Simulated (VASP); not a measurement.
Set up this calculation in VASP 6.6.1, as the native input.

| Item | Value |
| --- | --- |
| Task | single point |
| Functional | PBEsol |
| Potentials or basis | VASP PAW PBE potentials, release 64 (In_d, As) |
| Cutoff | 400 eV |
| k mesh | 12 × 12 × 12 |
| Occupations | gaussian, width 0.1 eV |
| Spin | no spin polarisation |
| Dipole correction | no |
| k mesh for the DOS | 18 × 18 × 18 |
| Occupations for the DOS | tetrahedron |
| Further INCAR settings | ALGO = Normal; EDIFF = 1e-06; NBANDS = 16 |

InAs:

```
In As
1.0
     0.00000    3.04375    3.04375
     3.04375    0.00000    3.04375
     3.04375    3.04375    0.00000
In As
1 1
Cartesian
  0.0000 0.0000 0.0000
  1.5219 1.5219 1.5219
```

The input as run:

POSCAR

```
InAs
1.0
    0.0000000000      3.0437484051      3.0437484051
    3.0437484051      0.0000000000      3.0437484051
    3.0437484051      3.0437484051      0.0000000000
In As
1 1
Direct
    0.0000000000      0.0000000000      0.0000000000
    0.2500000000      0.2500000000      0.2500000000
```

INCAR.step1

```
PREC = Accurate ; ENCUT = 400
EDIFF = 1E-6 ; ISMEAR = 0
SIGMA = 0.1 ; LREAL = False
LASPH = True ; NELM = 120
ALGO = Normal ; ISIF = 2
LWAVE = False ; LCHARG = True
GGA = PS ; NBANDS = 16
GGA_COMPAT = False ; NEDOS = 2001
LORBIT = 11
```

KPOINTS.step1

```
Automatic mesh
0
Gamma
  12 12 12
```

INCAR.step2

```
PREC = Accurate ; ENCUT = 400
EDIFF = 1E-6 ; ISMEAR = -5
SIGMA = 0.1 ; LREAL = False
LASPH = True ; NELM = 120
ALGO = Normal ; ISIF = 2
LWAVE = False ; LCHARG = False
GGA = PS ; LORBIT = 11
NBANDS = 16 ; NEDOS = 2001
ICHARG = 11 ; GGA_COMPAT = False
```

KPOINTS.step2

```
Automatic mesh
0
Gamma
  18 18 18
```

Potentials or basis: VASP PAW PBE potentials, release 64 (In_d, As).

The run is started by

```sh
$ cat potpaw_PBE.64/In_d/POTCAR potpaw_PBE.64/As/POTCAR > POTCAR
$ cp INCAR.step1 INCAR
$ cp KPOINTS.step1 KPOINTS
$ mpirun -np 1 vasp_std > vasp.out
$ cp INCAR.step2 INCAR
$ cp KPOINTS.step2 KPOINTS
$ mpirun -np 1 vasp_std > vasp.out
```

It gave:

The valence electrons inside the program's atomic spheres are In 11.45; As 2.79.

Run time: 94 s on 1 thread of Intel Xeon 8481C, on a shared host, peak memory 0.24 GiB.
